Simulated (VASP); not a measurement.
# WS2 (R3m) in VASP: further runs

The runs below take WS2 through single point, with PBEsol+D3(BJ).

All numbers are computed with VASP 6.6.1; they aren't measurements. Logs are shortened: lines on timing, memory, paths and dates and some standing lists are left out, and cuts for length are marked.

### Step 1. The cell of the first run

Symmetry: R3m, No. 160, trigonal system. The conventional cell has a = 3.023 Å, b = 3.023 Å, c = 18.674 Å, α = 90.00°, β = 90.00°, γ = 120.00°. Within 3.2 Å of W (site symmetry 3m) lie 6 S at 2.42 Å and 6 W at 3.02 Å. S (site symmetry 3m) has 3 W at 2.42 Å and 6 S at 3.02 Å within 3.2 Å. Within 3.2 Å of S (site symmetry 3m) lie 3 W at 2.42 Å and 6 S at 3.02 Å.

### Step 2. Single point, PBEsol+D3(BJ)

Input file INCAR:

```
PREC = Accurate ; ENCUT = 520
EDIFF = 1E-6 ; ISMEAR = 0
SIGMA = 0.05 ; LREAL = F
LASPH = T ; NELM = 60
ALGO = Normal ; ISIF = 2
LWAVE = F ; LCHARG = T
GGA = PS ; IVDW = 12
LELF = T ; LVHAR = T
NBANDS = 20
```

Input file KPOINTS:

```
regular mesh
0
Gamma
  12 12 12
```

Input file POSCAR:

```
WS2
1.0
    1.5114088041      0.8726122799      6.2246004891
   -1.5114088041      0.8726122799      6.2246004891
    0.0000000000     -1.7452245598      6.2246004891
W S
1 2
Direct
    0.9993606434      0.9993606434      0.9993606434
    0.7554860797      0.7554860797      0.7554860797
    0.5764532769      0.5764532769      0.5764532769
```

Potentials or basis: VASP PAW PBE potentials, release 64 (W_sv, S).

Command:

```sh
$ cat potpaw_PBE.64/W_sv/POTCAR potpaw_PBE.64/S/POTCAR > POTCAR
$ mpirun -np 1 vasp_std > vasp.out
```

OUTCAR:

```text
PREC = Accurate
   ENCUT = 520
   EDIFF = 1E-6
   ISMEAR = 0
   LREAL = F
   LASPH = T
   NELM = 60
   ISIF = 2
   GGA = PS
   IVDW = 12
 IVDW          = 12

 ion  position               nearest neighbor table
   1  0.999  0.999  0.999-   2 2.42   2 2.42   2 2.42   3 2.42   3 2.42   3 2.42
   2  0.755  0.755  0.755-   1 2.42   1 2.42   1 2.42
   3  0.576  0.576  0.576-   1 2.42   1 2.42   1 2.42

  LATTYP: Found a trigonal (rhomboedric) cell.
 ALAT       =     6.4646314677
 COS(alpha) =     0.8906783074

  Lattice vectors:

 A1 = (   1.5114088041,   0.8726122799,   6.2246004891)
 A2 = (  -1.5114088041,   0.8726122799,   6.2246004891)
 A3 = (   0.0000000000,  -1.7452245598,   6.2246004891)

Analysis of symmetry for initial positions (statically):
=====================================================================
 Subroutine PRICEL returns:
 Original cell was already a primitive cell.

 Routine SETGRP: Setting up the symmetry group for a
 trigonal (rhombohedral) supercell.

 Subroutine GETGRP returns: Found  6 space group operations
 (whereof  6 operations were pure point group operations)
 out of a pool of 12 trial point group operations.

The static configuration has the point symmetry C_3v.

Analysis of symmetry for dynamics (positions and initial velocities):
=====================================================================
 Subroutine PRICEL returns:
 Original cell was already a primitive cell.

 Routine SETGRP: Setting up the symmetry group for a
 trigonal (rhombohedral) supercell.

 Subroutine GETGRP returns: Found  6 space group operations
 (whereof  6 operations were pure point group operations)
 out of a pool of 12 trial point group operations.

The dynamic configuration has the point symmetry C_3v.

 Subroutine INISYM returns: Found  6 space group operations
 (whereof  6 operations are pure point group operations),
 and found     1 'primitive' translations

----------------------------------------------------------------------------------------

                                     Primitive cell

  volume of cell :      49.2568

  direct lattice vectors                    reciprocal lattice vectors
     1.511408804  0.872612280  6.224600489     0.330817181  0.190997389  0.053550960
    -1.511408804  0.872612280  6.224600489    -0.330817181  0.190997389  0.053550960
     0.000000000 -1.745224560  6.224600489     0.000000000 -0.381994777  0.053550960

  length of vectors
     6.464631468  6.464631468  6.464631468     0.385730106  0.385730106  0.385730106

  position of ions in fractional coordinates (direct lattice)
     0.999360643  0.999360643  0.999360643
     0.755486080  0.755486080  0.755486080
     0.576453277  0.576453277  0.576453277

  ion indices of the primitive-cell ions
   primitive index   ion index
                 1           1
                 2           2
                 3           3

----------------------------------------------------------------------------------------

 KPOINTS: regular mesh

Automatic generation of k-mesh.
 Grid dimensions read from file:
 generate k-points for:   12   12   12

 Generating k-lattice:

  Cartesian coordinates                     Fractional coordinates (reciprocal lattice)
     0.027568098  0.015916449  0.004462580     0.083333333  0.000000000  0.000000000
    -0.027568098  0.015916449  0.004462580     0.000000000  0.083333333  0.000000000
     0.000000000 -0.031832898  0.004462580     0.000000000  0.000000000  0.083333333

  Length of vectors
     0.032144176  0.032144176  0.032144176

  Shift w.r.t. Gamma in fractional coordinates (k-lattice)
     0.000000000  0.000000000  0.000000000

 Subroutine IBZKPT returns following result:
 ===========================================

 Found    189 irreducible k-points:

 Following reciprocal coordinates:
            Coordinates               Weight
  0.000000  0.000000  0.000000      1.000000
  0.083333 -0.000000  0.000000      6.000000
  0.166667  0.000000 -0.000000      6.000000
  0.250000 -0.000000 -0.000000      6.000000
  0.333333  0.000000 -0.000000      6.000000
  0.416667 -0.000000 -0.000000      6.000000
[... 16 lines left out ...]
  0.500000  0.166667 -0.000000     12.000000
 -0.416667  0.166667  0.000000     12.000000
 [... further k-points ...]
   k-points           NKPTS =    189   k-points in BZ     NKDIM =    189   number of bands    NBANDS=     20
   number of dos      NEDOS =    301   number of ions     NIONS =      3
   total plane-waves  NPLWV = 110592
   dimension x,y,z NGX =    48 NGY =   48 NGZ =   48
   dimension x,y,z NGXF=    96 NGYF=   96 NGZF=   96
   ions per type =               1   2
   NGX,Y,Z   is equivalent  to a cutoff of  12.34, 12.34, 12.34 a.u.
   NGXF,Y,Z  is equivalent  to a cutoff of  24.69, 24.69, 24.69 a.u.
 SYSTEM =  unknown system
   PREC   = accura    normal or accurate (medium, high low for compatibility)
   ISTART =      0    job   : 0-new  1-cont  2-samecut
   ICHARG =      2    charge: 1-file 2-atom 10-const
   ISPIN  =      1    spin polarized calculation?
   LNONCOLLINEAR =      F non collinear calculations
   LSORBIT =      F    spin-orbit coupling
   LASPH  =      T    aspherical Exc in radial PAW
   ENCUT  =  520.0 eV  38.22 Ry    6.18 a.u.  12.02 12.02 12.02*2*pi/ulx,y,z
   NELM   =     60;   NELMIN=  2; NELMDL= -5     # of ELM steps
   EDIFF  = 0.1E-05   stopping-criterion for ELM
   LREAL  =      F    real-space projection
   EDIFFG = 0.1E-04   stopping-criterion for IOM
   NSW    =      0    number of steps for IOM
   IBRION =     -1    ionic relax: 0-MD 1-quasi-New 2-CG
   NFREE  =      0    steps in history (QN), initial steepest desc. (CG)
   ISIF   =      2    stress and relaxation
   ISYM   =      2    0-nonsym 1-usesym 2-fastsym
   POTIM  = 0.5000    time-step for ionic-motion
   TEBEG  =    0.0;   TEEND  =   0.0 temperature during run
   PSTRESS=    0.0 pullay stress
   NELECT =      26.0000    total number of electrons
   NUPDOWN=      -1.0000    fix difference up-down
   EMIN   =  10.00;   EMAX   =-10.00  energy-range for DOS
   EFERMI =   0.00;   METHOD = LEGACY
   ISMEAR =     0;   SIGMA  =   0.05  broadening in eV -4-tet -1-fermi 0-gaus
   EFERMI_NEDOS =   21; number of points for ismear=-14 and -15
   IALGO  =     38    algorithm
   IMIX   =      4    mixing-type and parameters
     AMIX     =   0.40;   BMIX     =  1.00
     AMIX_MAG =   1.60;   BMIX_MAG =  1.00
  volume/ion in A,a.u.               =      16.42       110.80
  Fermi-wavevector in a.u.,A,eV,Ry     =   1.323053  2.500208 23.816584  1.750470
  Thomas-Fermi vector in A             =   2.452689
   LORBIT       =      0    0 simple, 1 ext, 2 COOP (PROOUT), +10 PAW based schemes
   GGA     = PS    functional components
   LHFCALC =     F    Hartree Fock is set to
   AEXX    =    0.0000 exact exchange contribution
   IVDW    =    12    specifies the selected vdW correction
   LEPSILON=     F    determine dielectric tensor
   LRPA    =     F    only Hartree local field effects (RPA)
 non-spin polarized calculation
 Gauss-broadening in eV      SIGMA  =   0.05
  energy-cutoff  :      520.00
  volume of cell :       49.26
 maximum number of plane-waves:      1346
   NGX = 23   NGY = 23   NGZ = 23

 number of electron      26.0000001 magnetization

 Free energy of the ion-electron system (eV)
  ---------------------------------------------------
  ext. energy  EPLUGINS =         0.00000000
  ---------------------------------------------------
  free energy    TOTEN  =       -25.02137320 eV

  energy without entropy =      -25.02137320  energy(sigma->0) =      -25.02137320

 E-fermi :   8.0699     XC(G=0): -11.6060

 val. band max:        7.8051867981   @ k =   0.5000   0.5000   0.5000
 cond. band min:       8.8436492913   @ k =  -0.1667   0.1667   0.0000
 fundamental gap:      1.0384624932
 Fermi energy:         8.0698780578

 k-point     1 :       0.0000    0.0000    0.0000
  band No.  band energies     occupation
      1     -66.0887      2.00000
      2     -30.4417      2.00000
      3     -30.0675      2.00000
      4     -30.0675      2.00000
      5      -7.5743      2.00000
      6      -5.6792      2.00000
[... 12 lines left out ...]
     19      16.6638      0.00000
     20      17.0406      0.00000

 k-point     2 :       0.0833   -0.0000    0.0000
  band No.  band energies     occupation
      1     -66.0864      2.00000
      2     -30.4349      2.00000
      3     -30.1056      2.00000
      4     -30.0762      2.00000
      5      -7.4368      2.00000
      6      -5.6247      2.00000
[... 12 lines left out ...]
     19      16.9967      0.00000
     20      17.2486      0.00000

 k-point     3 :       0.1667    0.0000   -0.0000
  band No.  band energies     occupation
      1     -66.0801      2.00000
      2     -30.4163      2.00000
      3     -30.2085      2.00000
      4     -30.1000      2.00000
      5      -7.0410      2.00000
      6      -5.4672      2.00000
[... 12 lines left out ...]
     19      17.2338      0.00000
     20      17.7332      0.00000

 k-point     4 :       0.2500   -0.0000   -0.0000
  band No.  band energies     occupation
      1     -66.0715      2.00000
      2     -30.3908      2.00000
      3     -30.3465      2.00000
      4     -30.1323      2.00000
      5      -6.4371      2.00000
      6      -5.2281      2.00000
[... 12 lines left out ...]
     19      16.5602      0.00000
     20      17.8131      0.00000

 k-point     5 :       0.3333    0.0000   -0.0000
  band No.  band energies     occupation
      1     -66.0630      2.00000
      2     -30.4816      2.00000
      3     -30.3651      2.00000
      4     -30.1644      2.00000
      5      -5.7193      2.00000
      6      -4.9537      2.00000
[... 12 lines left out ...]
     19      15.7454      0.00000
     20      16.4949      0.00000

 k-point     6 :       0.4167   -0.0000   -0.0000
  band No.  band energies     occupation
      1     -66.0567      2.00000
      2     -30.5788      2.00000
      3     -30.3463      2.00000
      4     -30.1878      2.00000
      5      -5.0629      2.00000
      6      -4.7259      2.00000
[... 12 lines left out ...]
     19      15.0022      0.00000
     20      15.5741      0.00000

 k-point     7 :       0.5000   -0.0000   -0.0000
  band No.  band energies     occupation
      1     -66.0544      2.00000
      2     -30.6140      2.00000
      3     -30.3394      2.00000
      4     -30.1964      2.00000
      5      -4.7630      2.00000
      6      -4.6473      2.00000
[... 12 lines left out ...]
     19      14.6496      0.00000
     20      15.3306      0.00000
[... 277 lines left out ...]
 k-point    20 :       0.2500    0.1667   -0.0000
  band No.  band energies     occupation
      1     -66.0747      2.00000
      2     -30.4001      2.00000
      3     -30.2895      2.00000
      4     -30.1275      2.00000
      5      -6.6372      2.00000
      6      -5.3713      2.00000
[... 12 lines left out ...]
     19      16.9367      0.00000
     20      17.7183      0.00000

 k-point    21 :       0.3333    0.1667   -0.0000
  band No.  band energies     occupation
      1     -66.0673      2.00000
      2     -30.3884      2.00000
      3     -30.3780      2.00000
      4     -30.1754      2.00000
      5      -6.0644      2.00000
      6      -5.1455      2.00000
[... 12 lines left out ...]
     19      16.9491      0.00000
     20      17.8136      0.00000

 k-point    22 :       0.4167    0.1667   -0.0000
  band No.  band energies     occupation
      1     -66.0599      2.00000
      2     -30.4808      2.00000
      3     -30.3557      2.00000
      4     -30.2283      2.00000
      5      -5.3998      2.00000
      6      -4.8689      2.00000
[... 12 lines left out ...]
     19      16.6900      0.00000
     20      17.1805      0.00000

 k-point    23 :       0.5000    0.1667   -0.0000
  band No.  band energies     occupation
      1     -66.0544      2.00000
      2     -30.5458      2.00000
      3     -30.3394      2.00000
      4     -30.2686      2.00000
      5      -4.8274      2.00000
      6      -4.6130      2.00000
[... 12 lines left out ...]
     19      16.4006      0.00000
     20      16.9551      0.00000

 k-point    24 :      -0.4167    0.1667    0.0000
  band No.  band energies     occupation
      1     -66.0524      2.00000
      2     -30.5692      2.00000
      3     -30.3334      2.00000
      4     -30.2835      2.00000
      5      -4.5795      2.00000
      6      -4.5161      2.00000
[... 12 lines left out ...]
     19      16.6360      0.00000
     20      16.8716      0.00000

 [... further k-points ...]

------------------------ aborting loop because EDIFF is reached ----------------------------------------

 Edisp (eV)   -1.25039

 E8    (eV) :    -0.8106

  FORCE on cell =-STRESS in cart. coord.  units (eV):
  Direction    XX          YY          ZZ          XY          YZ          ZX
  --------------------------------------------------------------------------------------
  -------------------------------------------------------------------------------------
  Total       1.85108     1.85108    -4.54538    -0.00000     0.00000     0.00000
  in kB      60.21015    60.21015  -147.84771    -0.00000     0.00000     0.00000
  external pressure =       -9.14 kB  Pullay stress =        0.00 kB

 VOLUME and BASIS-vectors are now :
 -----------------------------------------------------------------------------
  energy-cutoff  :      520.00
  volume of cell :       49.26
      direct lattice vectors                 reciprocal lattice vectors
     1.511408804  0.872612280  6.224600489     0.330817181  0.190997389  0.053550960
    -1.511408804  0.872612280  6.224600489    -0.330817181  0.190997389  0.053550960
     0.000000000 -1.745224560  6.224600489     0.000000000 -0.381994777  0.053550960

 POSITION                                       TOTAL-FORCE (eV/Angst)
 -----------------------------------------------------------------------------------
      0.00000      0.00000     18.66186         0.000000      0.000000     -0.003421
      0.00000      0.00000     14.10780         0.000000     -0.000000     -1.153244
      0.00000      0.00000     10.76457         0.000000     -0.000000      1.156665
 -----------------------------------------------------------------------------------
    total drift:                               -0.000000      0.000000      0.000132

  FREE ENERGIE OF THE ION-ELECTRON SYSTEM (eV)
  ---------------------------------------------------
  free  energy   TOTEN  =       -26.2717593692 eV

  energy  without entropy=      -26.2717593692  energy(sigma->0) =      -26.27175937
```

It took 5.7 min on 1 thread of AMD EPYC 9R45 (Zen 5), shared host; peak memory 0.4 GiB.

Results:

* Free energy: -26.2718 eV
* Pressure: -0.9 GPa
* Largest force: 1.157 eV/Å
* Band gap on the k mesh: 1.04 eV (least direct gap 1.95 eV)
* Dispersion energy per atom: -0.417 eV

Forces in eV/Å, atoms in the order of the input:
```
W    0.000  0.000 -0.003
S    0.000  0.000 -1.153
S    0.000  0.000  1.157
```

Caveat: the stress differs along the axes, from -15 to 6 GPa; the PAW data sets were made with another functional, which shifts forces and pressure a little; spin-orbit coupling is left out, which moves the levels of the heavy elements.

(Continued in part 2 of 2.)
